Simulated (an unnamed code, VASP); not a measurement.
Two plane-wave programs on NaMo6S8

POSCAR

```
NaMo6S8
1.0
    4.6335678400      2.6751929900      3.7809467700
   -4.6335678400      2.6751929900      3.7809467700
    0.0000000000     -5.3503869900      3.7809467700
Mo Na S
6 1 8
Direct
    0.4154000000      0.5592000000      0.2329000000
    0.2329000000      0.4154000000      0.5592000000
    0.5592000000      0.2329000000      0.4154000000
    0.5846000000      0.4408000000      0.7671000000
    0.7671000000      0.5846000000      0.4408000000
    0.4408000000      0.7671000000      0.5846000000
    0.0000000000      0.0000000000      0.0000000000
    0.7559000000      0.3755000000      0.1187000000
    0.1187000000      0.7559000000      0.3755000000
    0.3755000000      0.1187000000      0.7559000000
    0.2441000000      0.6245000000      0.8813000000
    0.8813000000      0.2441000000      0.6245000000
    0.6245000000      0.8813000000      0.2441000000
    0.2288000000      0.2288000000      0.2288000000
    0.7712000000      0.7712000000      0.7712000000
```

The input INCAR.step1:

```
ALGO     = Normal         # electronic algorithm
EDIFF    = 1E-4           # SCF threshold, eV
ENCUT    = 520            # plane-wave cutoff, eV
GGA      = PE             # functional
ISMEAR   = -1             # smearing method
LASPH    = T              # aspherical terms in the spheres
LCHARG   = F              # write CHGCAR
LREAL    = Auto         
LWAVE    = T              # write WAVECAR
NBANDS   = 82             # bands
NELM     = 60             # most SCF steps
PREC     = Accurate       # precision mode
SIGMA    = 0.1            # smearing width, eV
```

INCAR.step2

```
ALGO     = Normal         # electronic algorithm
EDIFF    = 1E-7           # SCF threshold, eV
ENCUT    = 520            # plane-wave cutoff, eV
ISIF     = 2              # what is computed and relaxed
ISMEAR   = -1             # smearing method
ISTART   = 1            
LASPH    = T              # aspherical terms in the spheres
LCHARG   = F              # write CHGCAR
LMIXTAU  = T            
LREAL    = Auto         
LWAVE    = F              # write WAVECAR
METAGGA  = R2SCAN         # meta-GGA
NBANDS   = 82             # bands
NELM     = 60             # most SCF steps
PREC     = Accurate       # precision mode
SIGMA    = 0.1            # smearing width, eV
```

File KPOINTS:

```
k-points
0
Gamma
  5 5 5
```

Input for the unnamed code:

```yaml
crystal:
  lattice:
    - [4.63356784, 2.67519299, 3.78094677]
    - [-4.63356784, 2.67519299, 3.78094677]
    - [0.0, -5.35038699, 3.78094677]
  atoms:
    - { symbol: Mo, position: [0.4154, 0.5592, 0.2329] }
    - { symbol: Mo, position: [0.2329, 0.4154, 0.5592] }
    - { symbol: Mo, position: [0.5592, 0.2329, 0.4154] }
    - { symbol: Mo, position: [0.5846, 0.4408, 0.7671] }
    - { symbol: Mo, position: [0.7671, 0.5846, 0.4408] }
    - { symbol: Mo, position: [0.4408, 0.7671, 0.5846] }
    - { symbol: Na, position: [0.0, 0.0, 0.0] }
    - { symbol: S, position: [0.7559, 0.3755, 0.1187] }
    - { symbol: S, position: [0.1187, 0.7559, 0.3755] }
    - { symbol: S, position: [0.3755, 0.1187, 0.7559] }
    - { symbol: S, position: [0.2441, 0.6245, 0.8813] }
    - { symbol: S, position: [0.8813, 0.2441, 0.6245] }
    - { symbol: S, position: [0.6245, 0.8813, 0.2441] }
    - { symbol: S, position: [0.2288, 0.2288, 0.2288] }
    - { symbol: S, position: [0.7712, 0.7712, 0.7712] }
  symmetry: { tolerance: 0.0003 }
kpoints:
  mp_grid: { grid: [5, 5, 5], shift: [0, 0, 0] }
magnetization:
  spin_polarized: false
scf:
  occupations: { method: fermi_dirac }
  lower_state_search: "off"
  max_iter: 200
hamiltonian:
  pseudopotentials: { kind: paw }
  xc: r2scan
basis:
  ecutwfc: 500
  fft_grid_basis: typed
output:
  forces: true
  stress: true
  eigenvalues: true
  bader: true
  populations: true
  elf: true
  write_potential: true
  volumetric_format: npy
  dos:
    e_range: [-12, 8]
    de: 0.05
    projected: { site_lists: { Mo: [Mo], Na: [Na], S: [S] } }
checkpoint:
  read: saved_state
```

Alike in both runs: task single point; functional r2SCAN; k mesh 5 × 5 × 5; no spin polarisation.

|  | VASP | unnamed code |
| --- | --- | --- |
| version | VASP 6.6.1 | unnamed code |
| potentials or method | VASP PAW PBE potentials, release 64 (Mo_sv, Na_pv, S) | PAW plane waves |
| plane-wave cutoff (eV) | 520 | 500 |
| occupations | fermi-dirac, width 0.1 eV | fermi-dirac |
| valence electrons in the cell | 139 | 141 |

```csv
,VASP,unnamed code,unnamed code less VASP
pressure (GPa),-4.5,-4.7,-0.26
rms of the force components (eV/Å),0.783,0.783,+0.0004
```

VASP's potentials were made for PBE, not for r2SCAN. Atom by atom the forces differ by 0.028 eV/Å (rms over components). VASP's potentials hold 139 valence electrons a cell and the unnamed code's 141, so a difference there can come from the potentials and not from the codes. The unnamed code's warnings: structure snapped to symmetry.
